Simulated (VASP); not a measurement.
Here is a VASP 6.6.1 calculation.

File INCAR:

```
SYSTEM = Cr
PREC = Accurate
ENCUT = 600
EDIFF = 1E-7
ISMEAR = 0
SIGMA = 0.1
LREAL = .False.
LASPH = .True.
NELM = 80
ALGO = Normal
ISIF = 3
LWAVE = .False.
LCHARG = .False.
GGA = PS
IBRION = 2
NSW = 80
EDIFFG = -0.01
```

File KPOINTS:

```
Automatic mesh
0
Gamma
  20 20 20
  0 0 0
```

The input POSCAR:

```
Cr
1.0
    0.0000000000      1.7935461998      1.7935461998
    1.7935461998      0.0000000000      1.7935461998
    1.7935461998      1.7935461998      0.0000000000
Cr
1
Direct
    0.0000000000      0.0000000000      0.0000000000
```

Potentials or basis: VASP PAW PBE potentials, release 64 (Cr_pv).

Command:

```console
$ cat potpaw_PBE.64/Cr_pv/POTCAR > POTCAR
$ mpirun -np 1 vasp_std > vasp.out
```

(1) Predict the relaxed volume.

(2) Predict the space group after relaxing (to 0.05 Å).

(3) Predict the relaxed cell.

(4) Predict the band gap on the k mesh.

Answers

(1) 11.43 Å³/atom.

(2) Fm-3m (No. 225).

(3) a = 2.528 Å, b = 2.528 Å, c = 2.528 Å, α = 60.00°, β = 60.00°, γ = 60.00°.

(4) zero (band 6 reaches 13.35 eV, above the bottom of band 7 at 10.26 eV).

Caveat: the PAW data sets were made with another functional, which shifts forces and pressure a little; the run has no spin polarisation.

Time and hardware: the PBEsol cell relaxation behind this took 2.5 min of wall time on one MPI rank of AMD EPYC 7R13. The host was shared with other jobs, which can slow a run.
